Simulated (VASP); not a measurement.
Write the native input for VASP 6.6.1 that does the following.

- Task: relaxation of cell and atoms
- Functional: LDA
- Potentials or basis: VASP PAW LDA potentials, release 64 (B, As)
- Cutoff: 500 eV
- k mesh: 10 × 10 × 10
- Occupations: gaussian, width 0.01 eV
- Spin: no spin polarisation
- Dipole correction: no
- Further INCAR settings: ALGO = Normal; EDIFF = 1e-07; IBRION = 2; EDIFFG = -0.001; NSW = 80; ISIF = 3

The structure of BAs lies in POSCAR:

```
BAs
1.0
    0.0000000000      2.3659270558      2.3659270558
    2.3659270558      0.0000000000      2.3659270558
    2.3659270558      2.3659270558      0.0000000000
B As
1 1
Direct
    0.0000000000      0.0000000000      0.0000000000
    0.2500000000      0.2500000000      0.2500000000
```

The input as run:

INCAR

```
SYSTEM = BAs
PREC = Accurate
ENCUT = 500
EDIFF = 1E-7
ISMEAR = 0
SIGMA = 0.01
LREAL = .False.
LASPH = .True.
NELM = 120
ALGO = Normal
ISIF = 3
LWAVE = .False.
LCHARG = .False.
GGA = CA
IBRION = 2
NSW = 80
EDIFFG = -0.001
GGA_COMPAT = .False.
NELMIN = 4
```

KPOINTS

```
regular mesh
0
Gamma
  10 10 10
  0 0 0
```

Potentials or basis: VASP PAW LDA potentials, release 64 (B, As).

Run with:

```bash
$ cat potpaw_LDA.64/B/POTCAR potpaw_LDA.64/As/POTCAR > POTCAR
$ mpirun -np 1 vasp_std > vasp.out
```

It gave:

- Relaxed volume: 13.33 Å³/atom
- Relaxed cell: a = 3.353 Å, b = 3.353 Å, c = 3.353 Å, α = 60.00°, β = 60.00°, γ = 60.00°
- Space group after relaxing (to 0.1 Å): F-43m (No. 216)
- Energy gained by relaxing: 0.3 meV/atom
- Ionic steps: 3
- Pressure after relaxing: 0.0 GPa
- Band gap on the k mesh: 1.10 eV (least direct gap 3.28 eV)

Run time: 15 s on 1 thread of Intel(R) Xeon(R) Processor (Emerald Rapids), on a shared host, peak memory 0.13 GiB.
